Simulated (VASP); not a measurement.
# InSe (P6_3/mmc) in VASP: electric field gradients with PBEsol

Aim: the electric field gradients of InSe with PBEsol.

Everything below comes from runs of VASP 6.6.1. Logs are shortened: lines on timing, memory, paths and dates and some standing lists are left out, and cuts for length are marked.

**1. The cell of the first run**

The structure is hexagonal, space group P6_3/mmc (No. 194). Conventional cell: a = 4.050 Å, b = 4.050 Å, c = 16.930 Å, α = 90.00°, β = 90.00°, γ = 120.00°. Within 3.5 Å of In (site symmetry 3m) lie 3 Se at 2.66 Å and 1 In at 2.80 Å. Se (site symmetry 3m) has 3 In at 2.66 Å within 3.5 Å.

**2. Electric field gradients, PBEsol**

INCAR reads:

```
SYSTEM = InSe
  PREC = Accurate
  ENCUT = 520
  EDIFF = 1E-8
  ISMEAR = -1
  SIGMA = 0.05
  LREAL = .FALSE.
  LASPH = .TRUE.
  NELM = 60
  ALGO = Normal
  ISIF = 2
  LWAVE = .FALSE.
  LCHARG = .FALSE.
  GGA = PS
  LEFG = .TRUE.
  NBANDS = 48
```

KPOINTS reads:

```
Automatic mesh
0
G
  13 13 3
  0 0 0
```

POSCAR reads:

```
InSe
1.0
    4.0499987506      0.0000000000      0.0000000000
   -2.0249993753      3.5074018033      0.0000000000
    0.0000000000      0.0000000000     16.9300000000
In Se
4 4
Direct
    0.3333333333      0.6666666667      0.1672880857
    0.6666666667      0.3333333333      0.6672880857
    0.3333333333      0.6666666667      0.3327119143
    0.6666666667      0.3333333333      0.8327119143
    0.3333333333      0.6666666667      0.5917978027
    0.6666666667      0.3333333333      0.0917978027
    0.3333333333      0.6666666667      0.9082021973
    0.6666666667      0.3333333333      0.4082021973
```

Potentials or basis: VASP PAW PBE potentials, release 64 (In_d, Se).

Launch:

```console
$ cat potpaw_PBE.64/In_d/POTCAR potpaw_PBE.64/Se/POTCAR > POTCAR
$ mpirun -np 1 vasp_std > vasp.out
```

OUTCAR:

```text
SYSTEM = InSe
   PREC = Accurate
   ENCUT = 520
   EDIFF = 1E-8
   ISMEAR = -1
   LREAL = .FALSE.
   LASPH = .TRUE.
   NELM = 60
   ISIF = 2
   GGA = PS

 ion  position               nearest neighbor table
   1  0.333  0.667  0.167-   6 2.66   6 2.66   6 2.66   3 2.80
   2  0.667  0.333  0.667-   5 2.66   5 2.66   5 2.66   4 2.80
   3  0.333  0.667  0.333-   8 2.66   8 2.66   8 2.66   1 2.80
   4  0.667  0.333  0.833-   7 2.66   7 2.66   7 2.66   2 2.80
   5  0.333  0.667  0.592-   2 2.66   2 2.66   2 2.66
   6  0.667  0.333  0.092-   1 2.66   1 2.66   1 2.66
   7  0.333  0.667  0.908-   4 2.66   4 2.66   4 2.66
   8  0.667  0.333  0.408-   3 2.66   3 2.66   3 2.66

  LATTYP: Found a hexagonal cell.
 ALAT       =     4.0499987506
 C/A-ratio  =     4.1802482032

  Lattice vectors:

 A1 = (   4.0499987506,   0.0000000000,   0.0000000000)
 A2 = (  -2.0249993753,   3.5074018033,   0.0000000000)
 A3 = (   0.0000000000,   0.0000000000,  16.9300000000)

Analysis of symmetry for initial positions (statically):
=====================================================================
 Subroutine PRICEL returns:
 Original cell was already a primitive cell.

 Routine SETGRP: Setting up the symmetry group for a
 hexagonal supercell.

 Subroutine GETGRP returns: Found 24 space group operations
 (whereof 12 operations were pure point group operations)
 out of a pool of 24 trial point group operations.

The static configuration has the point symmetry D_3d.
 The point group associated with its full space group is D_6h.

Analysis of symmetry for dynamics (positions and initial velocities):
=====================================================================
 Subroutine PRICEL returns:
 Original cell was already a primitive cell.

 Routine SETGRP: Setting up the symmetry group for a
 hexagonal supercell.

 Subroutine GETGRP returns: Found 24 space group operations
 (whereof 12 operations were pure point group operations)
 out of a pool of 24 trial point group operations.

The dynamic configuration has the point symmetry D_3d.
 The point group associated with its full space group is D_6h.

[... 1392 lines left out ...]

  FORCE on cell =-STRESS in cart. coord.  units (eV):
  Direction    XX          YY          ZZ          XY          YZ          ZX
  --------------------------------------------------------------------------------------
  -------------------------------------------------------------------------------------
  Total       -1.7807716     -1.7807716     -1.3347351      0.0000000      0.0000000      0.0000000
  in kB      -11.8637347    -11.8637347     -8.8921811      0.0000000      0.0000000      0.0000000
  external PRESSURE =     -10.8732169 kB  Pullay stress =       0.0000000 kB

 VOLUME and BASIS-vectors are now :
 -----------------------------------------------------------------------------
  energy-cutoff  :      520.00
  volume of cell :      240.49
      direct lattice vectors                 reciprocal lattice vectors
     4.049998751  0.000000000  0.000000000     0.246913656  0.142555666  0.000000000
    -2.024999375  3.507401803  0.000000000     0.000000000  0.285111332  0.000000000
     0.000000000  0.000000000 16.930000000     0.000000000  0.000000000  0.059066745

 POSITION                                       TOTAL-FORCE (eV/Angst)
 -----------------------------------------------------------------------------------
     -0.00000      2.33827      2.83219         0.000000      0.000000     -0.028035
      2.02500      1.16913     11.29719        -0.000000      0.000000     -0.028035
     -0.00000      2.33827      5.63281         0.000000     -0.000000      0.028035
      2.02500      1.16913     14.09781        -0.000000     -0.000000      0.028035
     -0.00000      2.33827     10.01914        -0.000000     -0.000000      0.138708
      2.02500      1.16913      1.55414         0.000000     -0.000000      0.138708
     -0.00000      2.33827     15.37586         0.000000      0.000000     -0.138708
      2.02500      1.16913      6.91086         0.000000     -0.000000     -0.138708
 -----------------------------------------------------------------------------------
    total drift:                               -0.000000      0.000000     -0.000000

  FREE ENERGIE OF THE ION-ELECTRON SYSTEM (eV)
  ---------------------------------------------------
  free  energy   TOTEN  =       -31.1767346032 eV

  energy  without entropy=      -31.1764773557  energy(sigma->0) =      -31.17660598

 Electric field gradients (V/A^2)
---------------------------------------------------------------------
 ion       V_xx      V_yy      V_zz      V_xy      V_xz      V_yz
---------------------------------------------------------------------
   1      52.369    52.370  -104.739     0.001    -0.000     0.000
   2      52.369    52.370  -104.739     0.001     0.000    -0.000
   3      52.369    52.370  -104.739     0.001     0.000    -0.000
   4      52.369    52.370  -104.739     0.001    -0.000     0.000
   5      34.071    34.071   -68.142    -0.000    -0.000     0.000
   6      34.071    34.071   -68.142    -0.000     0.000    -0.000
   7      34.071    34.071   -68.142    -0.000     0.000    -0.000
   8      34.071    34.071   -68.142    -0.000    -0.000     0.000
---------------------------------------------------------------------

 Electric field gradients after diagonalization (V/A^2)
 (convention: |V_zz| > |V_xx| > |V_yy|)
----------------------------------------------------------------------
 ion       V_xx      V_yy      V_zz     asymmetry (V_yy - V_xx)/ V_zz
----------------------------------------------------------------------
   1      52.370    52.369  -104.739       0.000
   2      52.370    52.369  -104.739       0.000
   3      52.370    52.369  -104.739       0.000
   4      52.370    52.369  -104.739       0.000
   5      34.071    34.071   -68.142       0.000
   6      34.071    34.071   -68.142       0.000
   7      34.071    34.071   -68.142       0.000
   8      34.071    34.071   -68.142       0.000
----------------------------------------------------------------------

           NMR quadrupolar parameters

 Cq : quadrupolar parameter    Cq=e*Q*V_zz/h
 eta: asymmetry parameters     (V_yy - V_xx)/ V_zz
 Q  : nuclear electric quadrupole moment in mb (millibarn)
----------------------------------------------------------------------
 ion       Cq(MHz)       eta       Q (mb)
----------------------------------------------------------------------
   1      -0.253       0.000       1.000
   2      -0.253       0.000       1.000
   3      -0.253       0.000       1.000
   4      -0.253       0.000       1.000
   5      -0.165       0.000       1.000
   6      -0.165       0.000       1.000
   7      -0.165       0.000       1.000
   8      -0.165       0.000       1.000
----------------------------------------------------------------------
```

OSZICAR:

```text
N       E                     dE             d eps       ncg     rms          rms(c)
DAV:   1     0.775454915514E+03    0.77545E+03   -0.33834E+04  4032   0.174E+03
DAV:   2     0.867555581048E+02   -0.68870E+03   -0.66776E+03  4040   0.462E+02
DAV:   3    -0.243532454011E+02   -0.11111E+03   -0.10736E+03  4856   0.193E+02
DAV:   4    -0.318241209596E+02   -0.74709E+01   -0.74108E+01  4896   0.488E+01
DAV:   5    -0.320996071684E+02   -0.27549E+00   -0.27533E+00  4904   0.976E+00    0.987E+00
DAV:   6    -0.312314304524E+02    0.86818E+00   -0.13538E+00  5312   0.168E+01    0.552E+00
DAV:   7    -0.311846143982E+02    0.46816E-01   -0.88288E-01  5776   0.557E+00    0.140E+00
DAV:   8    -0.311763542585E+02    0.82601E-02   -0.94082E-02  5824   0.305E+00    0.106E+00
DAV:   9    -0.311768441156E+02   -0.48986E-03   -0.16260E-02  4512   0.504E-01    0.466E-01
DAV:  10    -0.311765550152E+02    0.28910E-03   -0.19719E-03  6344   0.438E-01    0.203E-01
DAV:  11    -0.311767296257E+02   -0.17461E-03   -0.85281E-04  4952   0.172E-01    0.440E-02
DAV:  12    -0.311767266362E+02    0.29895E-05   -0.71944E-05  6192   0.672E-02    0.304E-02
DAV:  13    -0.311767340507E+02   -0.74146E-05   -0.11989E-05  5160   0.162E-02    0.618E-03
DAV:  14    -0.311767344557E+02   -0.40499E-06   -0.18549E-06  5344   0.161E-02    0.200E-03
DAV:  15    -0.311767345732E+02   -0.11751E-06   -0.47703E-07  4304   0.313E-03    0.125E-03
DAV:  16    -0.311767345974E+02   -0.24179E-07   -0.43840E-08  4280   0.110E-03    0.534E-04
DAV:  17    -0.311767346032E+02   -0.57598E-08   -0.10466E-08  3192   0.845E-04
   1 F= -.31176735E+02 E0= -.31176606E+02  d E =-.257247E-03
```

stdout:

```text
POSCAR found type information on POSCAR InSe
 POSCAR found :  2 types and       8 ions
 scaLAPACK will be used
 -----------------------------------------------------------------------------
|                                                                             |
|                                                                             |
|     You enforced a specific xc type in the INCAR file but a different       |
|     I HOPE YOU KNOW WHAT YOU ARE DOING!                                     |
|                                                                             |
 -----------------------------------------------------------------------------

 LDA part: xc-table for (Slater+PW92), standard interpolation
 POSCAR, INCAR and KPOINTS ok, starting setup
 FFT: planning ... GRIDC
 FFT: planning ... GRID_SOFT
 FFT: planning ... GRID
 WAVECAR not read
 entering main loop
ion   1

ion   2

ion   3

ion   4

ion   5

ion   6

ion   7

ion   8
```

It took 5.7 min on 1 thread of Intel Xeon 6975P-C (Granite Rapids), shared host; peak memory 0.55 GiB.

Results:

- Free energy: -31.1767 eV
- Pressure: -1.1 GPa
- Largest force: 0.139 eV/Å
- Band gap on the k mesh: 0.24 eV
- Largest electric field gradient by atom: In -104.7; Se -68.1 V/Å²

Forces in eV/Å, atoms in the order of the input:
```
In   0.000  0.000 -0.028
In   0.000  0.000 -0.028
In   0.000  0.000  0.028
In   0.000  0.000  0.028
Se   0.000  0.000  0.139
Se   0.000  0.000  0.139
Se   0.000  0.000 -0.139
Se   0.000  0.000 -0.139
```

Stress tensor (GPa, compression positive):
```
-1.19  0.00  0.00
 0.00 -1.19  0.00
 0.00  0.00 -0.89
```

Levels at points of the mesh, in eV from the valence-band top:
| k point | band 35 | band 36 | band 37 | band 38 | band 39 | band 40 | band 41 | band 42 |
| --- | --- | --- | --- | --- | --- | --- | --- | --- |
| (0.00, 0.00, 0.00) | -1.19 | -1.11 | -1.11 | 0.00 | 0.24 | 1.56 | 1.96 | 1.97 |

Electric field gradients, principal values (V/Å²):
```
atom   least  middle  greatest (by size)
1 In  52.369  52.370            -104.739
2 In  52.369  52.370            -104.739
3 In  52.369  52.370            -104.739
4 In  52.369  52.370            -104.739
5 Se  34.071  34.071             -68.142
6 Se  34.071  34.071             -68.142
7 Se  34.071  34.071             -68.142
8 Se  34.071  34.071             -68.142
```

Caveat: without QUAD_EFG the Cq values of the log hold for a quadrupole moment of 1 mb, not for the nuclei; the PAW data sets were made with another functional, which shifts forces and pressure a little; spin-orbit coupling is left out, which moves the levels of the heavy elements; this functional lacks dispersion, which binds layers or chains, so the pressure and a relaxed spacing across them are unreliable. A k mesh can miss the band edges.
